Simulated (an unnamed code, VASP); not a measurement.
AlGa2P3: VASP beside the unnamed code

INCAR

```
SYSTEM = AlGa2P3
  PREC = Accurate
  ENCUT = 600
  EDIFF = 1E-6
  ISMEAR = 0
  SIGMA = 0.1
  LREAL = .FALSE.
  LASPH = .TRUE.
  NELM = 100
  ALGO = Normal
  ISIF = 3
  LWAVE = .FALSE.
  LCHARG = .FALSE.
  GGA = PE
  IBRION = 2
  NSW = 80
  EDIFFG = -0.025
```

The input KPOINTS:

```
Automatic mesh
0
G
  4 2 4
  0 0 0
```

POSCAR

```
AlGa2P3
1.0
   -0.0808040298     -4.0039087148     -0.0750636573
    7.8185242116      0.1616080596      0.0932702512
   -1.8153509114      2.1207060643      8.1388576020
Al Ga P
2 4 6
Direct
    0.5154536667      0.2438820865     -0.0202880470
    0.5356443135      0.7492373354     -0.0075974306
    0.8278629545      0.4184998359      0.6924228776
    0.8567979571      0.9329587402      0.6776456092
    0.1820900856      0.0907255178      0.3358424648
    0.1520708807      0.5978607520      0.3452344456
    0.4051131747      0.4501635456      0.8276433836
    0.4027094197      0.9548153203      0.8293301054
    0.0590976522      0.2847636460      0.1356877417
    0.0452083623      0.7915375657      0.1486037503
    0.7506444997      0.1275737082      0.5144588960
    0.7673070332      0.6079819463      0.5210162035
```

Input for the unnamed code:

```yaml
crystal:
  lattice:
    - [-0.0808040298, -4.0039087148, -0.0750636573]
    - [7.8185242116, 0.1616080596, 0.0932702512]
    - [-1.8153509114, 2.1207060643, 8.138857602]
  atoms:
    - { symbol: Al, position: [0.5154536667, 0.2438820865, -0.020288047] }
    - { symbol: Al, position: [0.5356443135, 0.7492373354, -0.0075974306] }
    - { symbol: Ga, position: [0.8278629545, 0.4184998359, 0.6924228776] }
    - { symbol: Ga, position: [0.8567979571, 0.9329587402, 0.6776456092] }
    - { symbol: Ga, position: [0.1820900856, 0.0907255178, 0.3358424648] }
    - { symbol: Ga, position: [0.1520708807, 0.597860752, 0.3452344456] }
    - { symbol: P, position: [0.4051131747, 0.4501635456, 0.8276433836] }
    - { symbol: P, position: [0.4027094197, 0.9548153203, 0.8293301054] }
    - { symbol: P, position: [0.0590976522, 0.284763646, 0.1356877417] }
    - { symbol: P, position: [0.0452083623, 0.7915375657, 0.1486037503] }
    - { symbol: P, position: [0.7506444997, 0.1275737082, 0.514458896] }
    - { symbol: P, position: [0.7673070332, 0.6079819463, 0.5210162035] }
basis:
  ecutwfc: 420
kpoints:
  mp_grid: { grid: [4, 2, 4] }
hamiltonian:
  xc: pbe
scf:
  occupations: { method: gaussian, width: 0.1 }
  lower_state_search: "off"
output:
  forces: true
  stress: true
  eigenvalues: true
relax:
  adjacent_minimum: "off"
  f_tol: 0.025
  max_steps: 60
  cell: { stress_tol: 0.25 }
```

Change from the starting cell: cell x2, atoms moved at random (sigma 0.1 Å) and cell strained at random (1.5 %), then relaxed without symmetry.

Alike in both runs: task relaxation of cell and atoms; functional PBE; k mesh 4 × 2 × 4; occupations gaussian, width 0.1 eV; no spin polarisation.

|  | VASP | unnamed code |
| --- | --- | --- |
| version | VASP 6.6.1 | unnamed code |
| potentials or method | VASP PAW PBE potentials, release 64 (Al, Ga_d, P) | scalar-relativistic, plane waves, PAW |
| plane-wave cutoff (eV) | 600 | 420 |
| valence electrons in the cell | 88 | 88 |

```tsv
	VASP	unnamed code	unnamed code less VASP
gap on the k mesh at the Fermi level, each at its own relaxed structure (eV)	1.61	1.62	+0.002
relaxed volume (Å³/atom)	20.90	20.90	+0.003
relaxed length of the cell vector where the two differ most in proportion (Å)	8.646	8.648	+0.0018
```

Cost of the runs:

- unnamed code: 55 s of wall time on 1 thread of an AMD EPYC 9R45 (Zen 5), started by `dft run input.yaml --threads 1 --pin off --max-ram 2560MiB --backend cpu --events-out ev --progress --plain --runs-dir out`.

Each run was timed once on a host shared with other jobs, which can slow it. The unnamed code's time covers its whole relaxation, of 5 steps. The unnamed code was a development build.
